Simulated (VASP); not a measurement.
# AlCu3 (Fm-3m) in VASP: further runs, part 2 of 2

VASP 6.6.1.

## 3. Single point, LDA (10.18 Å³/atom)

This run uses another cell than the first one, of 10.18 Å³/atom.

Input file INCAR:

```
SYSTEM = AlCu3
PREC     = Accurate       ! precision mode
ENCUT    = 520            ! plane-wave cutoff, eV
EDIFF    = 1E-7           ! SCF threshold, eV
ISMEAR   = 0              ! smearing method
SIGMA    = 0.15           ! smearing width, eV
LREAL    = .False.        ! projectors in reciprocal space
LASPH    = .True.         ! aspherical terms in the spheres
NELM     = 60             ! most SCF steps
ALGO     = Fast           ! electronic algorithm
ISIF     = 2              ! what is computed and relaxed
LWAVE    = .False.        ! write WAVECAR
LCHARG   = .False.        ! write CHGCAR
GGA      = CA             ! functional
NBANDS   = 26             ! bands
```

Input file KPOINTS:

```
regular mesh
0
Gamma
  14 14 14
  0 0 0
```

Input file POSCAR:

```
AlCu3
1.0
    0.0000000000      2.7305179551      2.7305179551
    2.7305179551      0.0000000000      2.7305179551
    2.7305179551      2.7305179551      0.0000000000
Al Cu
1 3
Direct
    0.0000000000      0.0000000000      0.0000000000
    0.5000000000      0.5000000000      0.5000000000
    0.2500000000      0.2500000000      0.2500000000
    0.7500000000      0.7500000000      0.7500000000
```

Potentials or basis: VASP PAW LDA potentials, release 64 (Al, Cu).

The run is started by

```bash
> cat potpaw_LDA.64/Al/POTCAR potpaw_LDA.64/Cu/POTCAR > POTCAR
> mpirun -np 1 vasp_std > vasp.out
```

OUTCAR:

```text
SYSTEM = AlCu3
   PREC = Accurate
   ENCUT = 520
   EDIFF = 1E-7
   ISMEAR = 0
   LREAL = .False.
   LASPH = .True.
   NELM = 60
   ISIF = 2
   GGA = CA

 ion  position               nearest neighbor table
   1  0.000  0.000  0.000-   4 2.36   4 2.36   4 2.36   3 2.36   4 2.36   3 2.36   3 2.36   3 2.36
                             2 2.73   2 2.73   2 2.73   2 2.73   2 2.73   2 2.73
   2  0.500  0.500  0.500-   3 2.36   3 2.36   3 2.36   3 2.36   4 2.36   4 2.36   4 2.36   4 2.36
                             1 2.73   1 2.73   1 2.73   1 2.73   1 2.73   1 2.73
   3  0.250  0.250  0.250-   1 2.36   1 2.36   1 2.36   1 2.36   2 2.36   2 2.36   2 2.36   2 2.36
                             4 2.73   4 2.73   4 2.73   4 2.73   4 2.73   4 2.73
[... 903 lines left out ...]
  Total        7.5305279      7.5305279      7.5305279      0.0000000      0.0000000     -0.0000000
  in kB      296.3267759    296.3267759    296.3267759      0.0000000      0.0000000     -0.0000000
  external PRESSURE =     296.3267759 kB  Pullay stress =       0.0000000 kB

 VOLUME and BASIS-vectors are now :
 -----------------------------------------------------------------------------
  energy-cutoff  :      520.00
  volume of cell :       40.72
      direct lattice vectors                 reciprocal lattice vectors
     0.000000000  2.730517955  2.730517955    -0.183115441  0.183115441  0.183115441
     2.730517955  0.000000000  2.730517955     0.183115441 -0.183115441  0.183115441
     2.730517955  2.730517955  0.000000000     0.183115441  0.183115441 -0.183115441

 POSITION                                       TOTAL-FORCE (eV/Angst)
 -----------------------------------------------------------------------------------
      0.00000      0.00000      0.00000        -0.000000      0.000000      0.000000
      2.73052      2.73052      2.73052        -0.000000     -0.000000      0.000000
      1.36526      1.36526      1.36526        -0.000000     -0.000000     -0.000000
      4.09578      4.09578      4.09578         0.000000      0.000000      0.000000
 -----------------------------------------------------------------------------------
    total drift:                                0.000000     -0.000000      0.000000

  FREE ENERGIE OF THE ION-ELECTRON SYSTEM (eV)
  ---------------------------------------------------
  free  energy   TOTEN  =       -18.5822894446 eV

  energy  without entropy=      -18.5700313981  energy(sigma->0) =      -18.57616042
```

stdout:

```text
POSCAR found type information on POSCAR AlCu
 POSCAR found :  2 types and       4 ions
 scaLAPACK will be used
 LDA part: xc-table for (Slater(with rela. corr.)+CA(PZ))
 , standard interpolation
 POSCAR, INCAR and KPOINTS ok, starting setup
 FFT: planning ... GRIDC
 FFT: planning ... GRID_SOFT
 FFT: planning ... GRID
 WAVECAR not read
 entering main loop
WARNING in EDDRMM: call to ZHEGV failed, returncode =   8  4     26
WARNING in EDDRMM: call to ZHEGV failed, returncode =   6  3     25
WARNING in EDDRMM: call to ZHEGV failed, returncode =   8  4     24
```

Run time: 2.8 min. Hardware: 1 thread of AMD EPYC 7R13 (Zen 3), shared host; peak memory 0.18 GiB.

Results:

```
Free energy            : -18.5823 eV
Pressure               : 29.6 GPa
Band gap on the k mesh : zero (bands 18 and 19 overlap by 6.36 eV)
```

Caveat: the cell stands under pressure.

## 4. Single point, LDA (10.64 Å³/atom)

This run uses another cell than the first one, of 10.64 Å³/atom.

Input file INCAR:

```
SYSTEM = AlCu3
ALGO     = Normal         ! electronic algorithm
EDIFF    = 1E-6           ! SCF threshold, eV
ENCUT    = 520            ! plane-wave cutoff, eV
GGA      = CA             ! functional
ISIF     = 2              ! what is computed and relaxed
ISMEAR   = 0              ! smearing method
LASPH    = .True.         ! aspherical terms in the spheres
LCHARG   = .False.        ! write CHGCAR
LREAL    = .False.        ! projectors in reciprocal space
LWAVE    = .False.        ! write WAVECAR
NBANDS   = 26             ! bands
NELM     = 100            ! most SCF steps
PREC     = Accurate       ! precision mode
SIGMA    = 0.15           ! smearing width, eV
```

Input file KPOINTS:

```
k-points
0
Gamma
  14 14 14
  0 0 0
```

Input file POSCAR:

```
AlCu3
1.0
    0.0000000000      2.7713055834      2.7713055834
    2.7713055834      0.0000000000      2.7713055834
    2.7713055834      2.7713055834      0.0000000000
Al Cu
1 3
Direct
    0.0000000000      0.0000000000      0.0000000000
    0.5000000000      0.5000000000      0.5000000000
    0.2500000000      0.2500000000      0.2500000000
    0.7500000000      0.7500000000      0.7500000000
```

The run is started by

```bash
> cat potpaw_LDA.64/Al/POTCAR potpaw_LDA.64/Cu/POTCAR > POTCAR
> mpirun -np 1 vasp_std > vasp.out
```

It took 2.2 min on 1 thread of AMD EPYC 7R13 (Zen 3), shared host; peak memory 0.18 GiB.

The run converged. Its results:

* Free energy: -18.8540 eV
* Pressure: 17.8 GPa
* Band gap on the k mesh: zero (bands 18 and 19 overlap by 6.24 eV)

Levels at points of the mesh, in eV from the Fermi level:
| k point | band 16 | band 17 | band 18 | band 19 | band 20 | band 21 |
| --- | --- | --- | --- | --- | --- | --- |
| (0.00, 0.00, 0.00) | -2.87 | 3.88 | 3.88 | 3.88 | 4.56 | 4.56 |
| (0.50, 0.00, 0.00) | -2.81 | -2.46 | 2.71 | 2.71 | 3.22 | 3.22 |
| (0.50, 0.50, 0.00) | -2.63 | -2.57 | -2.57 | -2.36 | 2.26 | 2.84 |

Caveat: the cell stands under pressure.

## 5. Single point, LDA (11.10 Å³/atom)

This run uses another cell than the first one, of 11.10 Å³/atom.

Input file INCAR:

```
  PREC = Accurate
  ENCUT = 520
  EDIFF = 1E-6
  ISMEAR = 0
  SIGMA = 0.15
  LREAL = False
  LASPH = True
  NELM = 100
  ALGO = Normal
  ISIF = 2
  LWAVE = False
  LCHARG = True
  LELF = True
  LVHAR = True
  NBANDS = 26
```

Input file KPOINTS:

```
Automatic mesh
0
Gamma
  14 14 14
```

Input file POSCAR:

```
AlCu3
1.0
    0.0000000000      2.8108423153      2.8108423153
    2.8108423153      0.0000000000      2.8108423153
    2.8108423153      2.8108423153      0.0000000000
Al Cu
1 3
Direct
    0.0000000000      0.0000000000      0.0000000000
    0.5000000000      0.5000000000      0.5000000000
    0.2500000000      0.2500000000      0.2500000000
    0.7500000000      0.7500000000      0.7500000000
```

The run is started by

```bash
> cat potpaw_LDA.64/Al/POTCAR potpaw_LDA.64/Cu/POTCAR > POTCAR
> mpirun -np 1 vasp_std > vasp.out
```

It took 2.5 min on 1 thread of AMD EPYC 7R13 (Zen 3), shared host; peak memory 0.19 GiB.

The run converged. Its results:

```yaml
Free_energy: -19.0027 eV
Pressure: 8.3 GPa
Band_gap_on_the_k_mesh: zero (bands 18 and 19 overlap by 6.13 eV)
```

Levels at points of the mesh, in eV from the Fermi level:
```
           k point  band 16  band 17  band 18  band 19  band 20  band 21
(0.00, 0.00, 0.00)    -2.77     3.83     3.83     3.83     4.40     4.40
(0.50, 0.00, 0.00)    -2.72    -2.39     2.69     2.69     3.09     3.09
(0.50, 0.50, 0.00)    -2.55    -2.43    -2.43    -2.31     2.14     2.63
```

Caveat: the cell stands under pressure.

## 6. Single point, LDA

This run uses another cell than the first one, of 11.57 Å³/atom.

Input file INCAR:

```
PREC = Accurate
ENCUT = 520
EDIFF = 1E-7
ISMEAR = 0
SIGMA = 0.15
LREAL = False
LASPH = True
NELM = 100
ALGO = Normal
ISIF = 2
LWAVE = False
LCHARG = True
LELF = True
LVHAR = True
NBANDS = 26
```

Input file KPOINTS:

```
regular mesh
0
Gamma
  14 14 14
```

Input file POSCAR:

```
AlCu3
1.0
    0.0000000000      2.8493776294      2.8493776294
    2.8493776294      0.0000000000      2.8493776294
    2.8493776294      2.8493776294      0.0000000000
Al Cu
1 3
Direct
    0.0000000000      0.0000000000      0.0000000000
    0.5000000000      0.5000000000      0.5000000000
    0.2500000000      0.2500000000      0.2500000000
    0.7500000000      0.7500000000      0.7500000000
```

Potentials or basis: VASP PAW LDA potentials, release 64 (Al, Cu).

The run is started by

```bash
> cat potpaw_LDA.64/Al/POTCAR potpaw_LDA.64/Cu/POTCAR > POTCAR
> mpirun -np 1 vasp_std > vasp.out
```

It took 2.8 min on 1 thread of AMD EPYC 7R13 (Zen 3), shared host; peak memory 0.19 GiB.

It converged, with:

```yaml
Free_energy: -19.0539 eV
Pressure: 0.7 GPa
Band_gap_on_the_k_mesh: zero (bands 18 and 19 overlap by 6.03 eV)
```

Levels at points of the mesh, in eV from the Fermi level:
| k point | band 16 | band 17 | band 18 | band 19 | band 20 | band 21 |
| --- | --- | --- | --- | --- | --- | --- |
| (0.00, 0.00, 0.00) | -2.68 | 3.77 | 3.77 | 3.77 | 4.25 | 4.25 |
| (0.50, 0.00, 0.00) | -2.63 | -2.33 | 2.67 | 2.67 | 2.98 | 2.98 |
| (0.50, 0.50, 0.00) | -2.48 | -2.29 | -2.29 | -2.26 | 2.02 | 2.44 |

## 7. Overview

| cell | gap on the mesh (eV) | pressure (GPa) |
| --- | --- | --- |
| a = 4.185 Å, angles 60.0°, 4 atoms | none | -13.6 |
| a = 3.862 Å, angles 60.0°, 4 atoms | none | 29.6 |
| a = 3.919 Å, angles 60.0°, 4 atoms | none | 17.8 |
| a = 3.975 Å, angles 60.0°, 4 atoms | none | 8.3 |
| a = 4.030 Å, angles 60.0°, 4 atoms | none | 0.7 |

Alike in all rows: task single point; level LDA; potentials or basis VASP PAW LDA potentials, release 64 (Al, Cu); no spin polarisation; k mesh 14 × 14 × 14; cutoff (eV) 520; smearing gaussian 0.15 eV.

Caveats: the cell stands under pressure (at least some runs); the cell stands under tension (at least some runs).

Total energies depend on the potentials used, so only differences within one code and one set of settings carry meaning.
